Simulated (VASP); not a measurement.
Set up this calculation in VASP 6.6.1, as the native input.

```yaml
Task: single point
Functional: PBE
Potentials_or_basis: VASP PAW PBE potentials, release 64 (Bi_d, N, Al)
Cutoff: 600 eV
k_mesh: 4 × 4 × 4
Occupations: methfessel-paxton, width 0.0949 eV
Spin: no spin polarisation
Dipole_correction: no
Further_INCAR_settings: ALGO = Normal; EDIFF = 1e-06; NBANDS = 44
```

The structure of AlBiN3 lies in POSCAR:

```
AlBiN3
1.0
    2.7258150000      4.7212450000      0.0000000000
   -2.7258150000      4.7212450000      0.0000000000
    0.0000000000     -3.1474970000      4.5277110000
Bi N Al
2 6 2
Direct
    0.0000000000      0.0000000000      0.0000000000
    0.5000000000      0.5000000000      0.5000000000
    0.4907000000      0.4354000000      0.8743000000
    0.9482000000      0.4907000000      0.8743000000
    0.4354000000      0.9482000000      0.8743000000
    0.4482000000      0.9354000000      0.3743000000
    0.9354000000      0.9907000000      0.3743000000
    0.9907000000      0.4482000000      0.3743000000
    0.2222000000      0.2222000000      0.6666000000
    0.7222000000      0.7222000000      0.1666000000
```

These files were run (other wordings do the same):

INCAR

```
SYSTEM = AlBiN3
PREC = Accurate ; ENCUT = 600
EDIFF = 1E-6 ; ISMEAR = 1
SIGMA = 0.0949 ; LREAL = .FALSE.
LASPH = .TRUE. ; NELM = 120
ALGO = Normal ; ISIF = 2
LWAVE = .FALSE. ; LCHARG = .FALSE.
GGA = PE ; NBANDS = 44
GGA_COMPAT = .FALSE.
```

KPOINTS

```
Automatic mesh
0
G
  4 4 4
  0 0 0
```

Potentials or basis: VASP PAW PBE potentials, release 64 (Bi_d, N, Al).

Command:

```console
$ cat potpaw_PBE.64/Bi_d/POTCAR potpaw_PBE.64/N/POTCAR potpaw_PBE.64/Al/POTCAR > POTCAR
$ mpirun -np 1 vasp_std > vasp.out
```

It gave:

```json
{"Pressure": "10.1 GPa", "Largest force": "1.019 eV/Å", "Band gap on the k mesh": "zero (bands 33 and 34 overlap by 0.33 eV)"}
```

Caveat: the cell stands under pressure; spin-orbit coupling is left out, which moves the levels of the heavy elements; forces of over 1 eV/Å act on the atoms, so gaps and moduli don't describe the material at rest.

Wall time 2.1 min on 1 thread of Intel(R) Xeon(R) Processor (Emerald Rapids) (shared host), peak memory 0.35 GiB.
